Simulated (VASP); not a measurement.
# BeTe (F-43m) in VASP: notebook, part 2 of 2

VASP 6.6.1. Earlier steps stand in the parts before.

## 4. Relaxation of cell and atoms, PBEsol

This run uses another cell than the first one, of 22.31 Å³/atom.

The input, INCAR:

```
PREC = Accurate ; ENCUT = 600
EDIFF = 1E-7 ; ISMEAR = 0
SIGMA = 0.02 ; LREAL = False
LASPH = True ; NELM = 120
ALGO = Normal ; ISIF = 3
LWAVE = False ; LCHARG = False
GGA = PS ; IBRION = 2
NSW = 100 ; EDIFFG = -0.002
GGA_COMPAT = False ; NELMIN = 4
```

The input, KPOINTS:

```
regular mesh
0
Gamma
  10 10 10
```

The input, POSCAR:

```
BeTe
1.0
    0.0000000000      2.8150000000      2.8150000000
    2.8150000000      0.0000000000      2.8150000000
    2.8150000000      2.8150000000      0.0000000000
Be Te
1 1
Direct
    0.0000000000      0.0000000000      0.0000000000
    0.2500000000      0.2500000000      0.2500000000
```

Potentials or basis: VASP PAW PBE potentials, release 64 (Be, Te).

Started as:

```sh
> cat potpaw_PBE.64/Be/POTCAR potpaw_PBE.64/Te/POTCAR > POTCAR
> mpirun -np 1 vasp_std > vasp.out
```

OUTCAR:

```text
PREC = Accurate
   ENCUT = 600
   EDIFF = 1E-7
   ISMEAR = 0
   LREAL = False
   LASPH = True
   NELM = 120
   ISIF = 3
   GGA = PS
   IBRION = 2
   NSW = 100
   EDIFFG = -0.002
   NELMIN = 4

 ion  position               nearest neighbor table
   1  0.000  0.000  0.000-   2 2.44   2 2.44   2 2.44   2 2.44
   2  0.250  0.250  0.250-   1 2.44   1 2.44   1 2.44   1 2.44

  LATTYP: Found a face centered cubic cell.
 ALAT       =     5.6300000000

  Lattice vectors:

 A1 = (   0.0000000000,   2.8150000000,   2.8150000000)
 A2 = (   2.8150000000,   0.0000000000,   2.8150000000)
 A3 = (   2.8150000000,   2.8150000000,   0.0000000000)

Analysis of symmetry for initial positions (statically):
=====================================================================
 Subroutine PRICEL returns:
 Original cell was already a primitive cell.
[... 258 lines left out ...]
 Fermi energy:         5.2734572144

 k-point     1 :       0.0000    0.0000    0.0000
  band No.  band energies     occupation
      1      -7.2809      2.00000
      2       5.1219      2.00000
      3       5.1219      2.00000
      4       5.1219      2.00000
      5       8.7125      0.00000
      6       8.7125      0.00000
      7       8.7125      0.00000
      8       8.9306      0.00000
[... 243 lines left out ...]
 k-point    24 :       0.4000    0.3000    0.0000
  band No.  band energies     occupation
      1      -5.9061      2.00000
      2       0.8045      2.00000
      3       2.5701      2.00000
      4       2.8488      2.00000
      5       7.5192      0.00000
      6       8.7276      0.00000
      7      12.6975      0.00000
      8      12.8900      0.00000

 [... further k-points ...]

------------------------ aborting loop because EDIFF is reached ----------------------------------------

  FORCE on cell =-STRESS in cart. coord.  units (eV):
  Direction    XX          YY          ZZ          XY          YZ          ZX
  --------------------------------------------------------------------------------------
  -------------------------------------------------------------------------------------
  Total        0.0009434      0.0009434      0.0009434      0.0000000      0.0000000      0.0000000
  in kB        0.0342028      0.0342028      0.0342028      0.0000000      0.0000000      0.0000000
  external PRESSURE =       0.0342028 kB  Pullay stress =       0.0000000 kB
[... 17 lines left out ...]
  FREE ENERGIE OF THE ION-ELECTRON SYSTEM (eV)
  ---------------------------------------------------
  free  energy   TOTEN  =        -8.2166472768 eV

  energy  without entropy=       -8.2166472768  energy(sigma->0) =       -8.21664728

 reached required accuracy - stopping structural energy minimisation
```

OSZICAR:

```text
N       E                     dE             d eps       ncg     rms          rms(c)
DAV:   1     0.228651099485E+02    0.22865E+02   -0.37546E+03   752   0.911E+02
DAV:   2    -0.747480489428E+01   -0.30340E+02   -0.29119E+02  1016   0.107E+02
DAV:   3    -0.834532171772E+01   -0.87052E+00   -0.87052E+00   960   0.240E+01
DAV:   4    -0.835172188575E+01   -0.64002E-02   -0.64002E-02  1104   0.234E+00
[... 21 lines left out ...]
DAV:   2    -0.821666147276E+01    0.52043E-04   -0.11675E-04   752   0.622E-02    0.195E-02
DAV:   3    -0.821664847157E+01    0.13001E-04   -0.53350E-05   864   0.368E-02    0.965E-03
DAV:   4    -0.821664780430E+01    0.66727E-06   -0.11433E-06   856   0.825E-03    0.783E-03
DAV:   5    -0.821664724957E+01    0.55473E-06   -0.72407E-07   920   0.471E-03    0.140E-03
DAV:   6    -0.821664727681E+01   -0.27236E-07   -0.32012E-08   392   0.114E-03
   3 F= -.82166473E+01 E0= -.82166473E+01  d E =-.747867E-03
```

CONTCAR:

```text
BeTe
   1.00000000000000
     0.0000000000000000    2.8060763346282416    2.8060763346282416
     2.8060763346282416   -0.0000000000000000    2.8060763346282416
     2.8060763346282416    2.8060763346282416    0.0000000000000000
  Be              Te
     1     1
Direct
     0.0000000000000000    0.0000000000000000    0.0000000000000000
     0.2500000000000000    0.2500000000000000    0.2500000000000000

  0.00000000E+00  0.00000000E+00  0.00000000E+00
  0.00000000E+00  0.00000000E+00  0.00000000E+00
```

It took 27 s on 1 thread of Intel Xeon Platinum 8259CL at 2.50GHz (Skylake/Cascade Lake), shared host; peak memory 0.19 GiB.

What came out:

| Quantity | Value |
| --- | --- |
| Free energy | -8.2166 eV |
| Relaxed volume | 22.10 Å³/atom |
| Relaxed cell | a = 3.968 Å, b = 3.968 Å, c = 3.968 Å, α = 60.00°, β = 60.00°, γ = 60.00° |
| Space group after relaxing (to 0.1 Å) | F-43m (No. 216) |
| Energy gained by relaxing | 0.4 meV/atom |
| Ionic steps | 3 |
| Pressure after relaxing | 0.0 GPa |
| Band gap on the k mesh | 1.83 eV (least direct gap 3.59 eV) |

Step by step:
| step | energy change (eV) | largest force (eV/Å) | pressure (GPa) | volume (Å³) |
| --- | --- | --- | --- | --- |
| 1 | 0.0000 | 0.0000 | -0.56 | 44.61 |
| 2 | -0.0007 | 0.0000 | 0.11 | 44.11 |
| 3 | -0.0007 | 0.0000 | 0.00 | 44.19 |

Final structure:
```xyz
2
Lattice="0.0000 2.8061 2.8061 2.8061 0.0000 2.8061 2.8061 2.8061 0.0000" Properties=species:S:1:pos:R:3 pbc="T T T"
Be    0.0000    0.0000    0.0000
Te    1.4030    1.4030    1.4030
```

Levels at points of the mesh, in eV from the valence-band top:
| k point | band 1 | band 2 | band 3 | band 4 | band 5 | band 6 | band 7 | band 8 |
| --- | --- | --- | --- | --- | --- | --- | --- | --- |
| (0.00, 0.00, 0.00) | -12.40 | 0.00 | 0.00 | 0.00 | 3.59 | 3.59 | 3.59 | 3.81 |
| (0.50, 0.00, 0.00) | -11.03 | -5.64 | -1.15 | -1.15 | 3.06 | 4.55 | 4.55 | 7.66 |
| (0.50, 0.50, 0.00) | -10.53 | -5.19 | -2.70 | -2.70 | 1.83 | 2.60 | 9.77 | 9.77 |

Caveat: the PAW data sets were made with another functional, which shifts forces and pressure a little; spin-orbit coupling is left out, which moves the levels of the heavy elements. A k mesh can miss the band edges.
